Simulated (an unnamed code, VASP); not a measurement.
InSbTe3 in VASP and in the unnamed code

INCAR

```
PREC = Accurate
ENCUT = 600
EDIFF = 1E-6
ISMEAR = 0
SIGMA = 0.1
LREAL = F
LASPH = T
NELM = 100
ALGO = Normal
ISIF = 3
LWAVE = F
LCHARG = F
GGA = PE
IBRION = 2
NSW = 90
EDIFFG = -0.04
```

File KPOINTS:

```
Automatic mesh
0
Gamma
  3 3 4
```

File POSCAR:

```
InSbTe3
1.0
    5.7825333600      0.0000000000      0.0000000000
   -2.8912666800      5.0078207900      0.0000000000
    0.0000000000      0.0000000000      5.9111676300
In Sb Te
1 1 3
Direct
    0.0000000000      0.0000000000      0.5000000000
    0.0000000000      0.0000000000      0.0000000000
    0.5000000000      0.0000000000      0.5000000000
    0.0000000000      0.5000000000      0.5000000000
    0.5000000000      0.5000000000      0.5000000000
```

Input for the unnamed code:

```yaml
crystal:
  lattice:
    - [5.78253336, 0.0, 0.0]
    - [-2.89126668, 5.00782079, 0.0]
    - [0.0, 0.0, 5.91116763]
  atoms:
    - { symbol: In, position: [0.0, 0.0, 0.5] }
    - { symbol: Sb, position: [0.0, 0.0, 0.0] }
    - { symbol: Te, position: [0.5, 0.0, 0.5] }
    - { symbol: Te, position: [0.0, 0.5, 0.5] }
    - { symbol: Te, position: [0.5, 0.5, 0.5] }
basis:
  ecutwfc: 420
kpoints:
  mp_grid: { grid: [3, 3, 4] }
hamiltonian:
  xc: pbe
scf:
  occupations: { method: gaussian, width: 0.1 }
  lower_state_search: "off"
output:
  forces: true
  stress: true
  eigenvalues: true
relax:
  adjacent_minimum: "off"
  f_tol: 0.04
  max_steps: 70
  cell: { stress_tol: 0.4 }
```

Alike in both runs: task relaxation of cell and atoms; functional PBE; k mesh 3 × 3 × 4; occupations gaussian, width 0.1 eV; no spin polarisation.

|  | VASP | unnamed code |
| --- | --- | --- |
| version | VASP 6.6.1 | unnamed code |
| potentials or method | VASP PAW PBE potentials, release 64 (In_d, Sb, Te) | scalar-relativistic, plane waves, PAW |
| plane-wave cutoff (eV) | 600 | 420 |
| valence electrons in the cell | 36 | 76 |

|  | VASP | unnamed code | unnamed code less VASP |
| --- | --- | --- | --- |
| gap on the k mesh at the Fermi level, each at its own relaxed structure (eV) | none | none | - |
| relaxed volume (Å³/atom) | 40.25 | 40.16 | -0.088 |
| relaxed length of the cell vector where the two differ most in proportion (Å) | 6.487 | 6.473 | -0.0138 |

A gap of «none» marks a metal or a gap that the smearing closes. VASP's potentials hold 36 valence electrons a cell and the unnamed code's 76, so a difference there can come from the potentials and not from the codes.

The k mesh is coarse, so the values compare programs but aren't converged. Neither program's run includes spin-orbit coupling. Noted on VASP's run: the volume moved by over 15 %.

Run times:

- unnamed code: 71 s of wall time on 1 thread of an Intel Xeon at 2.5 GHz (Skylake/Cascade Lake), started by `dft run input.yaml --threads 1 --pin off --max-ram 2560MiB --backend cpu --events-out ev --progress --plain --runs-dir out`.

Each time is that of a single run on a host shared with other jobs, which can slow it. The unnamed code's time covers its whole relaxation, of 6 steps. The unnamed code was a development build. These times show the scale of the cost.
